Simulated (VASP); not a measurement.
# Si5C2 (F-43m) in VASP: single point with PBE

Aim: the single point of Si5C2 with PBE.

Program: VASP 6.6.1. These are calculated values, not measurements. Logs are shortened: lines on timing, memory, paths and dates and some standing lists are left out, and cuts for length are marked.

**1. The cell of the first run**

Symmetry: F-43m, No. 216, cubic system. The conventional cell has a = 8.428 Å, b = 8.428 Å, c = 8.428 Å, α = 90.00°, β = 90.00°, γ = 90.00°. Within 2.4 Å of Si (site symmetry 3m) lie 2 C at 1.81 to 1.84 Å. Within 4.6 Å of Si (site symmetry -43m) lie 12 Si at 3.49 Å and 10 C at 3.65 to 4.21 Å. C (site symmetry -43m) has 4 Si at 1.81 Å within 2.4 Å. Within 2.4 Å of C (site symmetry -43m) lie 4 Si at 1.84 Å.

The cell was generated, and may not be a known phase.

**2. Single point, PBE**

Contents of INCAR:

```
SYSTEM = Si5C2
ALGO = Normal
EDIFF = 1E-6
ENCUT = 600
GGA = PE
GGA_COMPAT = .FALSE.
ISIF = 2
ISMEAR = 0
LASPH = .TRUE.
LCHARG = .FALSE.
LREAL = .FALSE.
LWAVE = .FALSE.
NBANDS = 23
NELM = 120
PREC = Accurate
SIGMA = 0.2
```

Contents of KPOINTS:

```
k-points
0
G
  4 4 4
  0 0 0
```

Contents of POSCAR:

```
Si5C2
1.0
    0.0000000000      4.2142018258      4.2142018258
    4.2142018258      0.0000000000      4.2142018258
    4.2142018258      4.2142018258      0.0000000000
Si C
5 2
Direct
    0.1242404268      0.1242404268      0.1242404268
    0.1242404268      0.1242404268      0.6272787195
    0.1242404268      0.6272787195      0.1242404268
    0.6272787195      0.1242404268      0.1242404268
    0.7500000000      0.7500000000      0.7500000000
    0.0000000000      0.0000000000      0.0000000000
    0.2500000000      0.2500000000      0.2500000000
```

Potentials or basis: VASP PAW PBE potentials, release 64 (Si, C).

Run with:

```console
cat potpaw_PBE.64/Si/POTCAR potpaw_PBE.64/C/POTCAR > POTCAR
mpirun -np 1 vasp_std > vasp.out
```

OUTCAR:

```text
SYSTEM = Si5C2
   EDIFF = 1E-6
   ENCUT = 600
   GGA = PE
   ISIF = 2
   ISMEAR = 0
   LASPH = .TRUE.
   LREAL = .FALSE.
   NELM = 120
   PREC = Accurate

 ion  position               nearest neighbor table
   1  0.124  0.124  0.124-   6 1.81   7 1.84   4 2.96   2 2.96   3 2.96   2 3.00   4 3.00   3 3.00

   2  0.124  0.124  0.627-   6 1.81   7 1.84   4 2.96   1 2.96   3 2.96   3 3.00   4 3.00   1 3.00

   3  0.124  0.627  0.124-   6 1.81   7 1.84   4 2.96   1 2.96   2 2.96   4 3.00   2 3.00   1 3.00

   4  0.627  0.124  0.124-   6 1.81   7 1.84   3 2.96   1 2.96   2 2.96   3 3.00   2 3.00   1 3.00

   5  0.750  0.750  0.750-
   6  0.000  0.000  0.000-   1 1.81   2 1.81   3 1.81   4 1.81
   7  0.250  0.250  0.250-   2 1.84   3 1.84   4 1.84   1 1.84

  LATTYP: Found a face centered cubic cell.
 ALAT       =     8.4284036516

  Lattice vectors:

 A1 = (   0.0000000000,   4.2142018258,   4.2142018258)
 A2 = (   4.2142018258,   0.0000000000,   4.2142018258)
 A3 = (   4.2142018258,   4.2142018258,   0.0000000000)

Analysis of symmetry for initial positions (statically):
=====================================================================
 Subroutine PRICEL returns:
 Original cell was already a primitive cell.

 Routine SETGRP: Setting up the symmetry group for a
 face centered cubic supercell.

 Subroutine GETGRP returns: Found 24 space group operations
 (whereof 24 operations were pure point group operations)
 out of a pool of 48 trial point group operations.

The static configuration has the point symmetry T_d .

Analysis of symmetry for dynamics (positions and initial velocities):
=====================================================================
 Subroutine PRICEL returns:
 Original cell was already a primitive cell.

 Routine SETGRP: Setting up the symmetry group for a
 face centered cubic supercell.

 Subroutine GETGRP returns: Found 24 space group operations
 (whereof 24 operations were pure point group operations)
 out of a pool of 48 trial point group operations.

The dynamic configuration has the point symmetry T_d .

 Subroutine INISYM returns: Found 24 space group operations
 (whereof 24 operations are pure point group operations),
 and found     1 'primitive' translations

[... 85 lines left out ...]
   ENCUT  =  600.0 eV  44.10 Ry    6.64 a.u.  11.90 11.90 11.90*2*pi/ulx,y,z
   NELM   =    120;   NELMIN=  2; NELMDL= -5     # of ELM steps
   EDIFF  = 0.1E-05   stopping-criterion for ELM
   LREAL  =      F    real-space projection
   EDIFFG = 0.1E-04   stopping-criterion for IOM
   NSW    =      0    number of steps for IOM
   IBRION =     -1    ionic relax: 0-MD 1-quasi-New 2-CG
   NFREE  =      0    steps in history (QN), initial steepest desc. (CG)
   ISIF   =      2    stress and relaxation
   ISYM   =      2    0-nonsym 1-usesym 2-fastsym
   POTIM  = 0.5000    time-step for ionic-motion
   TEBEG  =    0.0;   TEEND  =   0.0 temperature during run
   PSTRESS=    0.0 pullay stress
   NELECT =      28.0000    total number of electrons
   NUPDOWN=      -1.0000    fix difference up-down
   EMIN   =  10.00;   EMAX   =-10.00  energy-range for DOS
   EFERMI =   0.00;   METHOD = LEGACY
   ISMEAR =     0;   SIGMA  =   0.20  broadening in eV -4-tet -1-fermi 0-gaus
   EFERMI_NEDOS =   21; number of points for ismear=-14 and -15
   IALGO  =     38    algorithm
   IMIX   =      4    mixing-type and parameters
     AMIX     =   0.40;   BMIX     =  1.00
     AMIX_MAG =   1.60;   BMIX_MAG =  1.00
  volume/ion in A,a.u.               =      21.38       144.30
  Fermi-wavevector in a.u.,A,eV,Ry     =   0.936272  1.769298 11.926946  0.876606
  Thomas-Fermi vector in A             =   2.063265
   LORBIT       =      0    0 simple, 1 ext, 2 COOP (PROOUT), +10 PAW based schemes
   GGA     = PE    functional components
   LHFCALC =     F    Hartree Fock is set to
   AEXX    =    0.0000 exact exchange contribution
   IVDW    =     0    specifies the selected vdW correction
   LEPSILON=     F    determine dielectric tensor
   LRPA    =     F    only Hartree local field effects (RPA)
 non-spin polarized calculation
 Gauss-broadening in eV      SIGMA  =   0.20
  energy-cutoff  :      600.00
  volume of cell :      149.68
 maximum number of plane-waves:      5044
   NGX = 23   NGY = 23   NGZ = 23

 number of electron      27.9999999 magnetization

 Free energy of the ion-electron system (eV)
  ---------------------------------------------------
  ext. energy  EPLUGINS =         0.00000000
  ---------------------------------------------------
  free energy    TOTEN  =       -33.34502506 eV

  energy without entropy =      -33.17264453  energy(sigma->0) =      -33.25883480

 E-fermi :   3.8400     XC(G=0):  -8.6173

 val. band max:        3.7748119177   @ k =   0.5000   0.2500   0.0000
 cond. band min:       3.8417417008   @ k =   0.5000   0.2500   0.0000
 fundamental gap:      0.0669297831
 Fermi energy:         3.8400333704

 k-point     1 :       0.0000    0.0000    0.0000
  band No.  band energies     occupation
      1     -11.7049      2.00000
      2     -10.0248      2.00000
      3      -4.8974      2.00000
      4      -4.8974      2.00000
      5      -4.8974      2.00000
      6      -2.8482      2.00000
[... 197 lines left out ...]
     22       7.6038      0.00000
     23       7.7993      0.00000

------------------------ aborting loop because EDIFF is reached ----------------------------------------

  FORCE on cell =-STRESS in cart. coord.  units (eV):
  Direction    XX          YY          ZZ          XY          YZ          ZX
  --------------------------------------------------------------------------------------
  -------------------------------------------------------------------------------------
  Total        0.2887242      0.2887242      0.2887242      0.0000000      0.0000000      0.0000000
  in kB        3.0904217      3.0904217      3.0904217      0.0000000      0.0000000      0.0000000
  external PRESSURE =       3.0904217 kB  Pullay stress =       0.0000000 kB

 VOLUME and BASIS-vectors are now :
 -----------------------------------------------------------------------------
  energy-cutoff  :      600.00
  volume of cell :      149.68
      direct lattice vectors                 reciprocal lattice vectors
     0.000000000  4.214201826  4.214201826    -0.118646430  0.118646430  0.118646430
     4.214201826  0.000000000  4.214201826     0.118646430 -0.118646430  0.118646430
     4.214201826  4.214201826  0.000000000     0.118646430  0.118646430 -0.118646430

 POSITION                                       TOTAL-FORCE (eV/Angst)
 -----------------------------------------------------------------------------------
      1.04715      1.04715      1.04715         0.012201      0.012201      0.012201
      3.16705      3.16705      1.04715        -0.012201     -0.012201      0.012201
      3.16705      1.04715      3.16705        -0.012201      0.012201     -0.012201
      1.04715      3.16705      3.16705         0.012201     -0.012201     -0.012201
      6.32130      6.32130      6.32130         0.000000      0.000000      0.000000
      0.00000      0.00000      0.00000         0.000000      0.000000      0.000000
      2.10710      2.10710      2.10710         0.000000      0.000000      0.000000
 -----------------------------------------------------------------------------------
    total drift:                                0.000000      0.000000      0.000000

  FREE ENERGIE OF THE ION-ELECTRON SYSTEM (eV)
  ---------------------------------------------------
  free  energy   TOTEN  =       -33.3450250595 eV

  energy  without entropy=      -33.1726445314  energy(sigma->0) =      -33.25883480
```

OSZICAR:

```text
N       E                     dE             d eps       ncg     rms          rms(c)
DAV:   1     0.855565622930E+02    0.85557E+02   -0.12121E+04   368   0.114E+03
DAV:   2    -0.274621787227E+02   -0.11302E+03   -0.10790E+03   463   0.166E+02
DAV:   3    -0.380577582569E+02   -0.10596E+02   -0.10246E+02   490   0.475E+01
DAV:   4    -0.383653345180E+02   -0.30758E+00   -0.30584E+00   446   0.964E+00
DAV:   5    -0.383728630499E+02   -0.75285E-02   -0.75262E-02   499   0.153E+00    0.137E+01
DAV:   6    -0.332400868584E+02    0.51328E+01   -0.18389E+01   404   0.210E+01    0.609E+00
DAV:   7    -0.333906272253E+02   -0.15054E+00   -0.29058E+00   410   0.788E+00    0.295E+00
DAV:   8    -0.333548224734E+02    0.35805E-01   -0.13766E-01   500   0.185E+00    0.143E+00
DAV:   9    -0.333445163747E+02    0.10306E-01   -0.26205E-02   424   0.931E-01    0.185E-01
DAV:  10    -0.333446330683E+02   -0.11669E-03   -0.27359E-03   538   0.256E-01    0.149E-01
DAV:  11    -0.333449424729E+02   -0.30940E-03   -0.62139E-04   417   0.135E-01    0.547E-02
DAV:  12    -0.333449919509E+02   -0.49478E-04   -0.12017E-04   484   0.575E-02    0.178E-02
DAV:  13    -0.333450116861E+02   -0.19735E-04   -0.44927E-05   460   0.282E-02    0.728E-03
DAV:  14    -0.333450238005E+02   -0.12114E-04   -0.18926E-05   438   0.168E-02    0.360E-03
DAV:  15    -0.333450248994E+02   -0.10988E-05   -0.18823E-06   392   0.659E-03    0.293E-03
DAV:  16    -0.333450250595E+02   -0.16019E-06   -0.94081E-07   346   0.425E-03
   1 F= -.33345025E+02 E0= -.33258835E+02  d E =-.172381E+00
```

stdout:

```text
POSCAR found type information on POSCAR SiC
 POSCAR found :  2 types and       7 ions
 scaLAPACK will be used
 LDA part: xc-table for (Slater+PW92), standard interpolation
 POSCAR, INCAR and KPOINTS ok, starting setup
 FFT: planning ... GRIDC
 FFT: planning ... GRID_SOFT
 FFT: planning ... GRID
 WAVECAR not read
 entering main loop
```

It took 82 s on 1 thread of Intel Xeon (Emerald Rapids), shared host; peak memory 0.31 GiB.

What came out:

```
Free energy            : -33.3450 eV
Pressure               : 0.3 GPa
Largest force          : 0.021 eV/Å
Band gap on the k mesh : zero (bands 14 and 15 overlap by 0.77 eV)
```

Forces on the atoms (eV/Å):
```
Si   0.012  0.012  0.012
Si  -0.012 -0.012  0.012
Si  -0.012  0.012 -0.012
Si   0.012 -0.012 -0.012
Si   0.000  0.000  0.000
C    0.000  0.000  0.000
C    0.000  0.000  0.000
```

Caveat: semilocal functionals underestimate gaps, and a narrow one can read as zero.

The gap in the log of VASP goes by the Fermi energy; the results here count the filled bands.